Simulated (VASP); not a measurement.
# NbAl2N3 (Cmmm) in VASP: relaxation of cell and atoms with PBE

Aim: the relaxation of cell and atoms of NbAl2N3 with PBE.

Everything below comes from runs of VASP 6.6.1. Logs are shortened: lines on timing, memory, paths and dates and some standing lists are left out, and cuts for length are marked.

### Step 1. The cell of the first run

It takes space group Cmmm (No. 65, orthorhombic). The conventional cell has a = 4.770 Å, b = 7.992 Å, c = 3.745 Å, α = 90.00°, β = 90.00°, γ = 90.00°. Within 3.1 Å of Al (site symmetry 2/m) lie 6 N at 2.33 Å and 2 Al at 2.38 Å and 4 Nb at 2.99 Å. Within 3.6 Å of Nb (site symmetry mmm) lie 10 N at 2.71 to 3.03 Å and 8 Al at 2.99 Å. Within 3.0 Å of N (site symmetry m2m) lie 5 N at 2.27 to 2.78 Å and 4 Al at 2.33 Å and 3 Nb at 2.71 to 2.72 Å. N (site symmetry mmm) has 4 N at 2.27 Å and 4 Al at 2.33 Å and 4 Nb at 3.03 Å within 3.1 Å.

The cell was generated, and may not be a known phase.

### Step 2. Relaxation of cell and atoms, PBE

File INCAR:

```
SYSTEM = NbAl2N3
PREC = Accurate
ENCUT = 600
EDIFF = 1E-7
ISMEAR = 0
SIGMA = 0.15
LREAL = .False.
LASPH = .True.
NELM = 120
ALGO = Normal
ISIF = 3
LWAVE = .False.
LCHARG = .False.
GGA = PE
IBRION = 2
NSW = 36
EDIFFG = -0.08
GGA_COMPAT = .False.
NELMIN = 4
```

File KPOINTS:

```
regular mesh
0
Gamma
  3 3 3
  0 0 0
```

File POSCAR:

```
NbAl2N3
1.0
    2.3849077900     -3.9960681600      0.0000000000
    2.3849077900      3.9960681600      0.0000000000
    0.0000000000      0.0000000000      3.7454549400
Al Nb N
2 1 3
Direct
    0.0000000000      0.5000000000      0.5000000000
    0.5000000000      0.0000000000      0.5000000000
    0.5000000000      0.5000000000      0.0000000000
    0.1601293000      0.8398707000      0.0000000000
    0.8398707000      0.1601293000      0.0000000000
    0.0000000000      0.0000000000      0.5000000000
```

Potentials or basis: VASP PAW PBE potentials, release 64 (Al, Nb_sv, N).

The run is started by

```
$ cat potpaw_PBE.64/Al/POTCAR potpaw_PBE.64/Nb_sv/POTCAR potpaw_PBE.64/N/POTCAR > POTCAR
$ mpirun -np 1 vasp_std > vasp.out
```

OUTCAR:

```text
SYSTEM = NbAl2N3
   PREC = Accurate
   ENCUT = 600
   EDIFF = 1E-7
   ISMEAR = 0
   LREAL = .False.
   LASPH = .True.
   NELM = 120
   ISIF = 3
   GGA = PE
   IBRION = 2
   NSW = 36
   EDIFFG = -0.08
   NELMIN = 4

 ion  position               nearest neighbor table
   1  0.000  0.500  0.500-   6 2.33   6 2.33   4 2.33   4 2.33   5 2.33   5 2.33   2 2.38   2 2.38
                             3 2.99   3 2.99   3 2.99   3 2.99
   2  0.500  0.000  0.500-   6 2.33   6 2.33   4 2.33   4 2.33   5 2.33   5 2.33   1 2.38   1 2.38
                             3 2.99   3 2.99   3 2.99   3 2.99
   3  0.500  0.500  0.000-   1 2.99   2 2.99   1 2.99   2 2.99   2 2.99   2 2.99   1 2.99   1 2.99

   4  0.160  0.840  0.000-   1 2.33   2 2.33   1 2.33   2 2.33
   5  0.840  0.160  0.000-   1 2.33   2 2.33   1 2.33   2 2.33
   6  0.000  0.000  0.500-   1 2.33   2 2.33   1 2.33   2 2.33

  LATTYP: Found a base centered orthorhombic cell.
 ALAT       =     4.7698155800
 B/A-ratio  =     1.6755650582
 C/A-ratio  =     0.7852410386

  Lattice vectors:

 A1 = (   2.3849077900,  -3.9960681600,   0.0000000000)
 A2 = (   2.3849077900,   3.9960681600,   0.0000000000)
 A3 = (   0.0000000000,   0.0000000000,   3.7454549400)

Analysis of symmetry for initial positions (statically):
=====================================================================
 Subroutine PRICEL returns:
 Original cell was already a primitive cell.

 Routine SETGRP: Setting up the symmetry group for a
 base centered orthorhombic supercell.

 Subroutine GETGRP returns: Found  8 space group operations
 (whereof  8 operations were pure point group operations)
 out of a pool of  8 trial point group operations.

The static configuration has the point symmetry D_2h.

Analysis of symmetry for dynamics (positions and initial velocities):
=====================================================================
 Subroutine PRICEL returns:
 Original cell was already a primitive cell.

 Routine SETGRP: Setting up the symmetry group for a
 base centered orthorhombic supercell.

 Subroutine GETGRP returns: Found  8 space group operations
 (whereof  8 operations were pure point group operations)
 out of a pool of  8 trial point group operations.

The dynamic configuration has the point symmetry D_2h.

 Subroutine INISYM returns: Found  8 space group operations
 (whereof  8 operations are pure point group operations),
 and found     1 'primitive' translations

----------------------------------------------------------------------------------------

                                     Primitive cell
[... 99 lines left out ...]
   IALGO  =     38    algorithm
   IMIX   =      4    mixing-type and parameters
     AMIX     =   0.40;   BMIX     =  1.00
     AMIX_MAG =   1.60;   BMIX_MAG =  1.00
  volume/ion in A,a.u.               =      11.90        80.29
  Fermi-wavevector in a.u.,A,eV,Ry     =   1.278463  2.415945 22.238278  1.634467
  Thomas-Fermi vector in A             =   2.411004
   LORBIT       =      0    0 simple, 1 ext, 2 COOP (PROOUT), +10 PAW based schemes
   GGA     = PE    functional components
   LHFCALC =     F    Hartree Fock is set to
   AEXX    =    0.0000 exact exchange contribution
   IVDW    =     0    specifies the selected vdW correction
   LEPSILON=     F    determine dielectric tensor
   LRPA    =     F    only Hartree local field effects (RPA)
 conjugate gradient relaxation of ions
 non-spin polarized calculation
 Gauss-broadening in eV      SIGMA  =   0.15
  energy-cutoff  :      600.00
  volume of cell :       71.39
 maximum number of plane-waves:      2414
 NGX is ok and might be reduce to    40

--------------------------------------- Ionic step        1  -------------------------------------------

 number of electron      34.0000000 magnetization

 Free energy of the ion-electron system (eV)
  ---------------------------------------------------
  ext. energy  EPLUGINS =         0.00000000
  ---------------------------------------------------
  free energy    TOTEN  =       -36.35116530 eV

  energy without entropy =      -36.29917564  energy(sigma->0) =      -36.32517047

------------------------ aborting loop because EDIFF is reached ----------------------------------------

  FORCE on cell =-STRESS in cart. coord.  units (eV):
  Direction    XX          YY          ZZ          XY          YZ          ZX
  --------------------------------------------------------------------------------------
  -------------------------------------------------------------------------------------
  Total       -5.5274440    -11.1834369     -6.2898103      0.0000000      0.0000000      0.0000000
  in kB     -124.0497469   -250.9844541   -141.1591639      0.0000000      0.0000000      0.0000000
  external PRESSURE =    -172.0644550 kB  Pullay stress =       0.0000000 kB
[... 101 lines left out ...]
  FREE ENERGIE OF THE ION-ELECTRON SYSTEM (eV)
  ---------------------------------------------------
  free  energy   TOTEN  =       -37.3265644397 eV

  energy  without entropy=      -37.2934710918  energy(sigma->0) =      -37.31001777

 E-fermi :  11.3369     XC(G=0): -12.4773

 val. band max:       11.2718617311   @ k =   0.3333   0.3333   0.3333
 cond. band min:      11.3854440926   @ k =   0.0000   0.0000   0.0000
 fundamental gap:      0.1135823616
 Fermi energy:        11.3368880047

 k-point     1 :       0.0000    0.0000    0.0000
  band No.  band energies     occupation
      1     -44.4141      2.00000
      2     -20.6995      2.00000
      3     -20.5868      2.00000
      4     -20.3694      2.00000
      5      -7.0863      2.00000
      6      -2.5994      2.00000
[... 181 lines left out ...]
     20      12.6149      0.00000
     21      13.3092      0.00000

[... ionic steps 4 to 23 ...]

--------------------------------------- Ionic step       24  -------------------------------------------

 number of electron      33.9999998 magnetization

------------------------ aborting loop because EDIFF is reached ----------------------------------------
[... 75 lines left out ...]
--------------------------------------- Ionic step       26  -------------------------------------------

 number of electron      33.9999998 magnetization

 Free energy of the ion-electron system (eV)
  ---------------------------------------------------
  ext. energy  EPLUGINS =         0.00000000
  ---------------------------------------------------
  free energy    TOTEN  =       -38.70072047 eV

  energy without entropy =      -38.68205893  energy(sigma->0) =      -38.69138970

 E-fermi :   8.9534     XC(G=0): -11.6399

 val. band max:        8.8900230234   @ k =  -0.3333   0.3333   0.0000
 cond. band min:       9.0661210703   @ k =   0.0000   0.0000   0.3333
 fundamental gap:      0.1760980469
 Fermi energy:         8.9533745063

 k-point     1 :       0.0000    0.0000    0.0000
  band No.  band energies     occupation
      1     -46.8968      2.00000
      2     -23.0842      2.00000
      3     -23.0127      2.00000
      4     -22.9111      2.00000
      5      -7.7855      2.00000
      6      -5.0073      2.00000
[... 214 lines left out ...]
  FREE ENERGIE OF THE ION-ELECTRON SYSTEM (eV)
  ---------------------------------------------------
  free  energy   TOTEN  =       -38.7007204690 eV

  energy  without entropy=      -38.6820589325  energy(sigma->0) =      -38.69138970

 reached required accuracy - stopping structural energy minimisation
```

OSZICAR:

```text
N       E                     dE             d eps       ncg     rms          rms(c)
DAV:   1     0.267253560952E+03    0.26725E+03   -0.19042E+04   336   0.174E+03
DAV:   2    -0.104802987913E+02   -0.27773E+03   -0.26956E+03   424   0.488E+02
DAV:   3    -0.423239385294E+02   -0.31844E+02   -0.30990E+02   611   0.121E+02
[... 330 lines left out ...]
DAV:   6    -0.387007143822E+02   -0.62841E-05   -0.30932E-05   640   0.418E-02    0.177E-02
DAV:   7    -0.387007201104E+02   -0.57282E-05   -0.72716E-06   600   0.200E-02    0.772E-03
DAV:   8    -0.387007205414E+02   -0.43107E-06   -0.31331E-06   496   0.136E-02    0.119E-03
DAV:   9    -0.387007203861E+02    0.15536E-06   -0.14522E-07   261   0.340E-03    0.764E-04
DAV:  10    -0.387007204690E+02   -0.82968E-07   -0.45087E-08   223   0.219E-03
  26 F= -.38700720E+02 E0= -.38691390E+02  d E =-.132920E-02
```

Run time: 7.2 min. Hardware: 1 thread of Intel Xeon 8481C, shared host; peak memory 0.24 GiB.

What came out:

```
Free energy                           : -38.7007 eV
Relaxed volume                        : 11.37 Å³/atom
Relaxed cell                          : a = 4.113 Å, b = 4.113 Å, c = 4.297 Å, α = 90.00°, β = 90.00°, γ = 110.15°
Space group after relaxing (to 0.1 Å) : Cmmm (No. 65)
Energy gained by relaxing             : 391.6 meV/atom
Ionic steps                           : 26
Pressure after relaxing               : -0.4 GPa
Largest force after relaxing          : 0.020 eV/Å
Band gap on the k mesh                : zero (bands 17 and 18 overlap by 0.47 eV)
```

Forces on the atoms (eV/Å):
```
Al   0.000  0.000  0.000
Al   0.000  0.000  0.000
Nb   0.000  0.000  0.000
N    0.000  0.020  0.000
N    0.000 -0.020  0.000
N    0.000  0.000  0.000
```

Step by step:
```
step  energy change (eV)  largest force (eV/Å)  pressure (GPa)  volume (Å³)
   1              0.0000                1.6934          -17.21        71.39
   2             -0.9702                2.1378           10.41        58.94
   3             -0.9754                2.1297            7.99        59.62
   4             -1.6110                0.8123           16.26        58.27
   5             -1.6196                0.3974           18.79        58.05
   6             -2.0951                0.1786            1.93        65.04
   7             -2.1356                0.5204           -0.79        66.94
   8             -2.1204                0.4053           -5.30        70.82
   9             -2.1496                0.5411           -2.69        68.37
  10             -2.1567                0.3510            1.33        68.28
  11             -2.1684                0.0577           -0.54        68.32
  12             -2.1804                0.0207            0.11        68.02
  13             -2.2049                0.2348            2.04        67.09
  14             -2.2100                0.2340            1.76        67.14
  15             -2.2151                0.2220            1.17        67.27
  16             -2.2231                0.2421            0.76        67.45
  17             -2.2442                0.2529           -0.45        67.99
  18             -2.2628                0.1668           -2.73        69.06
  19             -2.2715                0.2153           -2.61        69.08
  20             -2.2930                0.3618           -2.16        69.12
  21             -2.3126                0.6601           -1.01        69.17
  22             -2.3253                0.5367           -0.96        69.03
  23             -2.3464                0.1870           -0.75        68.61
  24             -2.3482                0.0732           -0.66        68.45
  25             -2.3482                0.0593           -0.65        68.43
  26             -2.3496                0.0203           -0.43        68.25
```

Final structure:
```cif
data_structure
_symmetry_space_group_name_H-M 'P 1'
_symmetry_Int_Tables_number 1
_cell_length_a 4.1132
_cell_length_b 4.1132
_cell_length_c 4.2969
_cell_angle_alpha 90.000
_cell_angle_beta 90.000
_cell_angle_gamma 110.149
_cell_volume 68.25
loop_
_atom_site_label
_atom_site_type_symbol
_atom_site_fract_x
_atom_site_fract_y
_atom_site_fract_z
_atom_site_occupancy
Al1 Al 0.00000 0.50000 0.50000 1
Al2 Al 0.50000 0.00000 0.50000 1
Nb1 Nb 0.50000 0.50000 0.00000 1
N1 N 0.20567 0.79433 0.00000 1
N2 N 0.79433 0.20567 0.00000 1
N3 N 0.00000 0.00000 0.50000 1
```

Caveat: the k points lie up to 0.54 Å⁻¹ apart in the final cell.

The gap in the log of VASP goes by the Fermi energy; the results here count the filled bands.